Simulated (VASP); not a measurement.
Here is a VASP 6.6.1 calculation.

The input POSCAR:

```
Na3SBr
1.0
    5.1098738139      0.0000000000      0.0000000000
    0.0000000000      5.1098738139      0.0000000000
    0.0000000000      0.0000000000      5.1098738139
Br S Na
1 1 3
Direct
    0.0000000000      0.0000000000      0.0000000000
    0.5000000000      0.5000000000      0.5000000000
    0.5000000000      0.5000000000      0.0000000000
    0.5000000000      0.0000000000      0.5000000000
    0.0000000000      0.5000000000      0.5000000000
```

File INCAR.step1:

```
  ALGO = Normal
  EDIFF = 1E-4
  ENCUT = 520
  GGA = PE
  ISMEAR = 0
  LASPH = T
  LCHARG = F
  LREAL = F
  LWAVE = T
  NBANDS = 25
  NELM = 80
  PREC = Accurate
  SIGMA = 0.01
```

File INCAR.step2:

```
  ALGO = Normal
  EDIFF = 1E-7
  ENCUT = 520
  ISIF = 2
  ISMEAR = 0
  ISTART = 1
  LASPH = T
  LCHARG = F
  LMIXTAU = T
  LREAL = F
  LWAVE = F
  METAGGA = R2SCAN
  NBANDS = 25
  NELM = 80
  PREC = Accurate
  SIGMA = 0.01
```

KPOINTS

```
k-points
0
Gamma
  4 4 4
```

Potentials or basis: VASP PAW PBE potentials, release 64 (Br, S, Na_pv).

Run with:

```bash
$ cat potpaw_PBE.64/Br/POTCAR potpaw_PBE.64/S/POTCAR potpaw_PBE.64/Na_pv/POTCAR > POTCAR
$ cp INCAR.step1 INCAR
$ mpirun -np 1 vasp_std > vasp.out
$ cp INCAR.step2 INCAR
$ mpirun -np 1 vasp_std > vasp.out
```

Question: Predict the band gap on the k mesh.

Answer: 3.20 eV.

Question: Estimate the pressure.

Answer: 1.4 GPa.

Caveat: the PAW data sets were made with another functional, which shifts forces and pressure a little.

The r2SCAN single point behind this (5 atoms in its input) took 2.1 min of wall time on one MPI rank of Intel Xeon 8481C. The host was shared with other jobs.
